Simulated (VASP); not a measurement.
# Li (Pm-3m) in VASP: a series of runs, part 2 of 2

VASP 6.6.1.

**4. Single point, r2SCAN (21.98 Å³/atom)**

This run uses another cell than the first one, of 21.98 Å³/atom.

File POSCAR:

```
Li
1.0
    2.8013932901      0.0000000000      0.0000000000
    0.0000000000      2.8013932901      0.0000000000
    0.0000000000      0.0000000000      2.8013932901
Li
1
Direct
    0.0000000000      0.0000000000      0.0000000000
```

File INCAR.step1:

```
  PREC = Accurate
  ENCUT = 520
  ISMEAR = -1
  SIGMA = 0.1
  LREAL = False
  LASPH = True
  NELM = 100
  NBANDS = 8
  GGA = PE
  ALGO = Normal
  EDIFF = 1E-4
  LWAVE = True
  LCHARG = False
```

File INCAR.step2:

```
  PREC = Accurate
  ENCUT = 520
  EDIFF = 1E-6
  ISMEAR = -1
  SIGMA = 0.1
  LREAL = False
  LASPH = True
  NELM = 100
  ALGO = Normal
  ISIF = 2
  LWAVE = False
  LCHARG = False
  METAGGA = R2SCAN
  LMIXTAU = True
  NBANDS = 8
  ISTART = 1
```

File KPOINTS:

```
regular mesh
0
Gamma
  13 13 13
```

Potentials or basis: VASP PAW PBE potentials, release 64 (Li_sv).

On the command line:

```console
> cat potpaw_PBE.64/Li_sv/POTCAR > POTCAR
> cp INCAR.step1 INCAR
> mpirun -np 1 vasp_std > vasp.out
> cp INCAR.step2 INCAR
> mpirun -np 1 vasp_std > vasp.out
```

OUTCAR:

```text
PREC = Accurate
   ENCUT = 520
   EDIFF = 1E-6
   ISMEAR = -1
   LREAL = False
   LASPH = True
   NELM = 100
   ISIF = 2
   METAGGA = R2SCAN
   ISTART = 1

 ion  position               nearest neighbor table
   1  0.000  0.000  0.000-

  LATTYP: Found a simple cubic cell.
 ALAT       =     2.8013932901

  Lattice vectors:

 A1 = (   2.8013932901,   0.0000000000,   0.0000000000)
 A2 = (   0.0000000000,   2.8013932901,   0.0000000000)
 A3 = (   0.0000000000,   0.0000000000,   2.8013932901)

Analysis of symmetry for initial positions (statically):
=====================================================================
 Subroutine PRICEL returns:
 Original cell was already a primitive cell.

 Routine SETGRP: Setting up the symmetry group for a
 simple cubic supercell.

 Subroutine GETGRP returns: Found 48 space group operations
 (whereof 48 operations were pure point group operations)
 out of a pool of 48 trial point group operations.

The static configuration has the point symmetry O_h .

[... 159 lines left out ...]

 val. band max:        0.2912606581   @ k =   0.3846   0.2308   0.1538
 cond. band min:       0.5006689650   @ k =   0.4615   0.1538   0.1538
 fundamental gap:      0.2094083069
 Fermi energy:         0.4203944142

 k-point     1 :       0.0000    0.0000    0.0000
  band No.  band energies     occupation
      1     -48.1485      2.00000
      2      -3.2442      2.00000
      3      12.9641      0.00000
      4      12.9641      0.00000
      5      12.9641      0.00000
      6      14.8604      0.00000
      7      14.8604      0.00000
      8      21.6127      0.00000
[... 243 lines left out ...]
 k-point    24 :       0.3846    0.3077    0.0000
  band No.  band energies     occupation
      1     -48.1231      2.00000
      2       0.5752      0.35069
      3       4.3726      0.00000
      4       8.8683      0.00000
      5      12.1986      0.00000
      6      16.9950      0.00000
      7      21.7238      0.00000
      8      23.5935      0.00000

 [... further k-points ...]

------------------------ aborting loop because EDIFF is reached ----------------------------------------

  FORCE on cell =-STRESS in cart. coord.  units (eV):
  Direction    XX          YY          ZZ          XY          YZ          ZX
  --------------------------------------------------------------------------------------
  -------------------------------------------------------------------------------------
  Total       -0.1028606     -0.1028606     -0.1028606      0.0000000     -0.0000000      0.0000000
  in kB       -7.4961376     -7.4961376     -7.4961376      0.0000000     -0.0000000      0.0000000
  external PRESSURE =      -7.4961376 kB  Pullay stress =       0.0000000 kB

 VOLUME and BASIS-vectors are now :
 -----------------------------------------------------------------------------
  energy-cutoff  :      520.00
  volume of cell :       21.98
      direct lattice vectors                 reciprocal lattice vectors
     2.801393290  0.000000000  0.000000000     0.356965230  0.000000000  0.000000000
     0.000000000  2.801393290  0.000000000     0.000000000  0.356965230  0.000000000
     0.000000000  0.000000000  2.801393290     0.000000000  0.000000000  0.356965230

 POSITION                                       TOTAL-FORCE (eV/Angst)
 -----------------------------------------------------------------------------------
      0.00000      0.00000      0.00000         0.000000      0.000000      0.000000
 -----------------------------------------------------------------------------------
    total drift:                                0.000000     -0.000000      0.000000

  FREE ENERGIE OF THE ION-ELECTRON SYSTEM (eV)
  ---------------------------------------------------
  free  energy   TOTEN  =        -2.2699051142 eV

  energy  without entropy=       -2.2590791245  energy(sigma->0) =       -2.26449212
```

OUTCAR.step1:

```text
PREC = Accurate
   ENCUT = 520
   ISMEAR = -1
   LREAL = False
   LASPH = True
   NELM = 100
[... 479 lines left out ...]
 POSITION                                       TOTAL-FORCE (eV/Angst)
 -----------------------------------------------------------------------------------
      0.00000      0.00000      0.00000         0.000000      0.000000      0.000000
 -----------------------------------------------------------------------------------
    total drift:                                0.000000     -0.000000      0.000000

  FREE ENERGIE OF THE ION-ELECTRON SYSTEM (eV)
  ---------------------------------------------------
  free  energy   TOTEN  =        -1.7892463183 eV

  energy  without entropy=       -1.7771843753  energy(sigma->0) =       -1.78321535
```

Run time: 47 s. Hardware: 1 thread of Intel Xeon 8481C, shared host; peak memory 0.14 GiB.

What came out:

```yaml
Free_energy: -2.2699 eV
Band_gap_on_the_k_mesh: zero (an odd number of electrons rules out a gap without spin polarisation)
```

Levels at points of the mesh, in eV from the Fermi level:
```tsv
k point	band 1	band 2	band 3	band 4	band 5
(0.00, 0.00, 0.00)	-48.57	-3.66	12.54	12.54	12.54
```

Caveat: the cutoff is under 1.25 times the usual one of these potentials, so pressure, stress and relaxed cells hold a basis-set (Pulay) error; the PAW data sets were made with another functional, which shifts forces and pressure a little.

**5. Single point, r2SCAN (23.68 Å³/atom)**

This run uses another cell than the first one, of 23.68 Å³/atom.

File POSCAR:

```
Li
1.0
    2.8714569654      0.0000000000      0.0000000000
    0.0000000000      2.8714569654      0.0000000000
    0.0000000000      0.0000000000      2.8714569654
Li
1
Direct
    0.0000000000      0.0000000000      0.0000000000
```

File INCAR.step1:

```
SYSTEM = Li
PREC = Accurate ; ENCUT = 520
ISMEAR = -1 ; SIGMA = 0.1
LREAL = .FALSE. ; LASPH = .TRUE.
NELM = 80 ; NBANDS = 8
GGA = PE ; ALGO = Normal
EDIFF = 1E-4 ; LWAVE = .TRUE.
LCHARG = .FALSE.
```

File INCAR.step2:

```
SYSTEM = Li
PREC = Accurate ; ENCUT = 520
EDIFF = 1E-6 ; ISMEAR = -1
SIGMA = 0.1 ; LREAL = .FALSE.
LASPH = .TRUE. ; NELM = 80
ALGO = Normal ; ISIF = 2
LWAVE = .FALSE. ; LCHARG = .FALSE.
METAGGA = R2SCAN ; LMIXTAU = .TRUE.
NBANDS = 8 ; ISTART = 1
```

File KPOINTS:

```
regular mesh
0
G
  13 13 13
  0 0 0
```

On the command line:

```console
> cat potpaw_PBE.64/Li_sv/POTCAR > POTCAR
> cp INCAR.step1 INCAR
> mpirun -np 1 vasp_std > vasp.out
> cp INCAR.step2 INCAR
> mpirun -np 1 vasp_std > vasp.out
```

Wall time 41 s (1 thread of Intel Xeon 8481C, shared host); peak memory 0.14 GiB.

It converged, with:

| Item | Value |
| --- | --- |
| Free energy | -2.2609 eV |
| Band gap on the k mesh | zero (an odd number of electrons rules out a gap without spin polarisation) |

Levels at points of the mesh, in eV from the Fermi level:
```tsv
k point	band 1	band 2	band 3	band 4	band 5
(0.00, 0.00, 0.00)	-48.69	-3.56	11.95	11.95	11.95
```

Caveat: the cutoff is under 1.25 times the usual one of these potentials, so pressure, stress and relaxed cells hold a basis-set (Pulay) error; the PAW data sets were made with another functional, which shifts forces and pressure a little.

**6. Single point, r2SCAN (20.29 Å³/atom)**

This run uses another cell than the first one, of 20.29 Å³/atom.

File POSCAR:

```
Li
1.0
    2.7276378943      0.0000000000      0.0000000000
    0.0000000000      2.7276378943      0.0000000000
    0.0000000000      0.0000000000      2.7276378943
Li
1
Direct
    0.0000000000      0.0000000000      0.0000000000
```

File INCAR.step1:

```
SYSTEM = Li
PREC = Accurate
ENCUT = 520
ISMEAR = -1
SIGMA = 0.1
LREAL = .FALSE.
LASPH = .TRUE.
NELM = 80
NBANDS = 8
GGA = PE
ALGO = Normal
EDIFF = 1E-4
LWAVE = .TRUE.
LCHARG = .FALSE.
```

File INCAR.step2:

```
SYSTEM = Li
PREC = Accurate
ENCUT = 520
EDIFF = 1E-6
ISMEAR = -1
SIGMA = 0.1
LREAL = .FALSE.
LASPH = .TRUE.
NELM = 80
ALGO = Normal
ISIF = 2
LWAVE = .FALSE.
LCHARG = .TRUE.
METAGGA = R2SCAN
LMIXTAU = .TRUE.
LELF = .TRUE.
LVHAR = .TRUE.
NBANDS = 8
ISTART = 1
```

File KPOINTS:

```
Automatic mesh
0
G
  13 13 13
  0 0 0
```

Potentials or basis: VASP PAW PBE potentials, release 64 (Li_sv).

On the command line:

```console
> cat potpaw_PBE.64/Li_sv/POTCAR > POTCAR
> cp INCAR.step1 INCAR
> mpirun -np 1 vasp_std > vasp.out
> cp INCAR.step2 INCAR
> mpirun -np 1 vasp_std > vasp.out
```

Wall time 37 s (1 thread of Intel Xeon 8481C, shared host); peak memory 0.12 GiB.

It converged, with:

```
Free energy            : -2.2723 eV
Band gap on the k mesh : zero (an odd number of electrons rules out a gap without spin polarisation)
```

Levels at points of the mesh, in eV from the Fermi level:
```csv
k point,band 1,band 2,band 3,band 4,band 5,band 6,band 7
"(0.00, 0.00, 0.00)",-48.34,-3.81,13.21,13.21,13.21,15.19,15.19
```

Caveat: the cutoff is under 1.25 times the usual one of these potentials, so pressure, stress and relaxed cells hold a basis-set (Pulay) error; the PAW data sets were made with another functional, which shifts forces and pressure a little.

**7. Summary**

| task | spin | cell | k mesh | cutoff (eV) | gap on the mesh (eV) |
| --- | --- | --- | --- | --- | --- |
| relaxation of cell and atoms | off | relaxed from a = 2.858 Å, 1 atom | 11 × 11 × 11 | 600 | none |
| single point | non-collinear, zero start, SOC | a = 2.765 Å, 1 atom | 11 × 11 × 11 | 520 | - |
| single point | off | a = 2.801 Å, 1 atom | 13 × 13 × 13 | 520 | none |
| single point | off | a = 2.871 Å, 1 atom | 13 × 13 × 13 | 520 | none |
| single point | off | a = 2.728 Å, 1 atom | 13 × 13 × 13 | 520 | none |

Alike in all rows: level r2SCAN; potentials or basis VASP PAW PBE potentials, release 64 (Li_sv); smearing fermi-dirac 0.1 eV.

Caveats: the cutoff is under 1.25 times the usual one of these potentials, so pressure, stress and relaxed cells hold a basis-set (Pulay) error; the PAW data sets were made with another functional, which shifts forces and pressure a little.

Total energies depend on the potentials used, so only differences within one code and one set of settings carry meaning.

The gap in the log of VASP goes by the Fermi energy; the results here count the filled bands.